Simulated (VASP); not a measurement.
Here is a VASP 6.6.1 calculation.

Contents of POSCAR:

```
As
1.0
    2.6130526884      0.0000000000      0.0000000000
    0.0000000000      2.6130526884      0.0000000000
    0.0000000000      0.0000000000      2.6130526884
As
1
Direct
    0.0000000000      0.0000000000      0.0000000000
```

Contents of INCAR.step1:

```
PREC = Accurate
ENCUT = 550
ISMEAR = 0
SIGMA = 0.1
LREAL = False
LASPH = True
NELM = 120
GGA = PE
ALGO = Normal
EDIFF = 1E-5
LWAVE = True
LCHARG = False
GGA_COMPAT = False
IBRION = 2
ISIF = 3
EDIFFG = -0.005
NELMIN = 4
NSW = 100
```

Contents of INCAR.step2:

```
PREC = Accurate
ENCUT = 550
EDIFF = 1E-7
ISMEAR = 0
SIGMA = 0.1
LREAL = False
LASPH = True
NELM = 120
ALGO = Normal
ISIF = 3
LWAVE = False
LCHARG = False
METAGGA = R2SCAN
LMIXTAU = True
IBRION = 2
NSW = 80
EDIFFG = -0.05
ISTART = 1
GGA_COMPAT = False
NELMIN = 4
```

Contents of KPOINTS:

```
Automatic mesh
0
Gamma
  8 8 8
```

Potentials or basis: VASP PAW PBE potentials, release 64 (As).

Launch:

```sh
$ cat potpaw_PBE.64/As/POTCAR > POTCAR
$ cp INCAR.step1 INCAR
$ mpirun -np 1 vasp_std > vasp.out
$ cp INCAR.step2 INCAR
$ mpirun -np 1 vasp_std > vasp.out
```

Task: Predict the relaxed cell.

Result: a = 2.719 Å, b = 2.719 Å, c = 2.719 Å, α = 90.00°, β = 90.00°, γ = 90.00°.

Task: Estimate the relaxed volume.

Result: 20.11 Å³/atom.

Task: What does it give for the space group after relaxing (to 0.1 Å)?

Result: Pm-3m (No. 221).

Final structure:
```xyz
1
Lattice="2.7192 0.0000 0.0000 0.0000 2.7192 0.0000 0.0000 0.0000 2.7192" Properties=species:S:1:pos:R:3 pbc="T T T"
As    0.0000    0.0000    0.0000
```

Caveat: the PAW data sets were made with another functional, which shifts forces and pressure a little; an odd number of electrons without spin polarisation forces a metal; a magnetic or distorted state may lie lower. Zero-point motion and thermal expansion aren't in these numbers.

The r2SCAN cell relaxation behind this took 64 s of wall time on one MPI rank of Intel Xeon (Emerald Rapids). The host was shared, so the time is rough.
